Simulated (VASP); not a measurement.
The system is NaCl.

```
Na Cl
1.0
     0.00000    2.80270    2.80270
     2.80270    0.00000    2.80270
     2.80270    2.80270    0.00000
Na Cl
1 1
Direct
  0.00000 0.00000 0.00000
  0.50000 0.50000 0.50000
```

Base run:

- Program: VASP 6.6.1
- Functional: PBE
- Potentials or basis: VASP PAW PBE potentials, release 64 (Na_pv, Cl)
- Cutoff: 500 eV
- k mesh: 8 × 8 × 8
- Occupations: gaussian, width 0.01 eV
- Spin: no spin polarisation

Its results: band gap on the k mesh 5.18 eV, direct; pressure 1.2 GPa.

Q: After a change of settings the same cell gave: band gap on the k mesh 4.92 eV, direct; pressure 2.2 GPa. Which change was it?
A. functional from PBE to r2SCAN; cutoff from 500 eV to 550 eV; k mesh from 8 × 8 × 8 to 4 × 4 × 4
B. functional from PBE to PBEsol; k mesh from 8 × 8 × 8 to 2 × 2 × 2
C. k mesh from 8 × 8 × 8 to 6 × 6 × 6

A: B.

Caveats: some runs use coarse meshes; the PAW data sets were made with another functional, which shifts forces and pressure a little (some runs).

Wall times with 2 atoms in the input: PBEsol single point, 5.1 s; PBE single point (2 runs), 11 to 18 s each; r2SCAN single point, 34 s. They ran on one MPI rank of Intel Xeon Platinum 8488C (Sapphire Rapids). Each time covers all that its run computed. The hosts were shared, so the times are rough.
